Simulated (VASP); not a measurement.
Wanted: the native input for a VASP 6.6.1 run.

```yaml
Task: single point
Functional: PBE
Potentials_or_basis: VASP PAW PBE potentials, release 64 (Si, C)
Cutoff: 520 eV
k_mesh: 4 × 5 × 1
Occupations: gaussian, width 0.1 eV
Spin: no spin polarisation
Dipole_correction: yes
Further_INCAR_settings: ALGO = Normal; EDIFF = 1e-06; NBANDS = 66; NELMDL = -8
```

The structure of SiC lies in POSCAR:

```
SiC
1.0
    6.1519964200      0.0000000000      0.0000000000
    0.0000000000      5.0480000000      0.0000000000
    0.0000000000      0.0000000000     24.8757494014
Si C
12 12
Direct
    0.0000000000      0.0000000000      0.3416982485
    0.5000000000      0.0000000000      0.3416982485
    0.2500000000      0.5000000000      0.3773942250
    0.7500000000      0.5000000000      0.3773942250
    0.2500000000      0.0000000000      0.4487861779
    0.7500000000      0.0000000000      0.4487861779
   -0.0011380866      0.4942495987      0.4841732486
    0.5011694766      0.4942675944      0.4841771705
    0.0017517656      0.0026410600      0.5584760234
    0.4984878617      0.0026772105      0.5584915339
    0.2500372545      0.4735072078      0.5806445893
    0.7500775283      0.4934323354      0.5932767127
    0.0000000000      0.6150000000      0.3416982485
    0.5000000000      0.6150000000      0.3416982485
    0.2500000000      0.1150000000      0.3773942250
    0.7500000000      0.1150000000      0.3773942250
    0.2500000000      0.6150000000      0.4487861779
    0.7500000000      0.6150000000      0.4487861779
   -0.0010435234      0.1200481307      0.4845397400
    0.5010305559      0.1200416926      0.4845506796
   -0.0022190626      0.6275889817      0.5571730991
    0.5023402452      0.6275845009      0.5571820103
    0.2500717504      0.1301706254      0.5894384810
    0.7501401332      0.1304130721      0.5905602840
```

The input as run:

INCAR

```
PREC = Accurate
ENCUT = 520
EDIFF = 1E-6
ISMEAR = 0
SIGMA = 0.1
LREAL = F
LASPH = T
NELM = 120
ALGO = Normal
ISIF = 2
LWAVE = F
LCHARG = F
LDIPOL = T
IDIPOL = 3
DIPOL = 0.5 0.5 0.466
GGA = PE
NBANDS = 66
GGA_COMPAT = F
NELMDL = -8
```

KPOINTS

```
Automatic mesh
0
Gamma
  4 5 1
```

Potentials or basis: VASP PAW PBE potentials, release 64 (Si, C).

The run is started by

```console
$ cat potpaw_PBE.64/Si/POTCAR potpaw_PBE.64/C/POTCAR > POTCAR
$ mpirun -np 1 vasp_std > vasp.out
```

Results of the run:

```yaml
Largest_force: 3.111 eV/Å
Band_gap_on_the_k_mesh: 0.49 eV (least direct gap 0.64 eV)
```

Caveat: semilocal functionals underestimate gaps, and a narrow one can read as zero.

It took 37 min on 1 thread of Oxide Virtual Turin-like Processor (shared host), peak memory 0.9 GiB.
